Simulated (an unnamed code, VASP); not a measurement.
**One calculation of Si4PI, two programs**

```
Si P I
1.0
     6.21429    0.00000    0.00000
    -3.10714    5.38173    0.00000
     0.00000    0.00000    3.44999
Si P I
4 1 1
Direct
  0.66667 0.33333 0.00000
  0.00358 0.50179 0.50000
  0.49821 0.50179 0.50000
  0.49821 0.99642 0.50000
  0.33333 0.66667 0.00000
  0.00000 0.00000 0.00000
```

Change from the starting cell: species swapped into the TmAlNi4 type (P-6m2, No. 187).

Alike in both runs: functional PBE; k mesh 12 × 12 × 10; occupations gaussian, width 0.1 eV; no spin polarisation.

The unnamed code relaxed the structure, and its values are those at the end. VASP's run is a single point on that final structure, the one shown.

```csv
,VASP,unnamed code
version,VASP 6.6.1,unnamed code
potentials or method,"VASP PAW PBE potentials, release 64 (Si, P, I)","scalar-relativistic, plane waves, PAW"
plane-wave cutoff (eV),520,420
valence electrons in the cell,28,38
```

```tsv
	VASP	unnamed code	unnamed code less VASP
gap on the k mesh at the Fermi level (eV)	none	none	-
pressure (GPa)	0.0	0.0	+0.05
```

A gap of «none» marks a metal or a gap that the smearing closes. VASP's potentials hold 28 valence electrons a cell and the unnamed code's 38, so a difference there can come from the potentials and not from the codes.

Spin-orbit coupling is off throughout.

Time and hardware:

|  | unnamed code | VASP |
| --- | --- | --- |
| wall time | 21 min | not given |
| run on | 1 thread | 1 core |
| processor | Arm Neoverse N1 | Intel Xeon Platinum 8259CL (Skylake/Cascade Lake) |
| launch command | `dft run input.yaml --threads 1 --pin off --max-ram 2560MiB --backend cpu --events-out ev --progress --plain --runs-dir out` | `mpirun -np 1 vasp_std > vasp.out` |

Each run was timed once on a shared host, so it is rough. The unnamed code's time covers its whole relaxation, of 17 steps. The unnamed code was a development build.
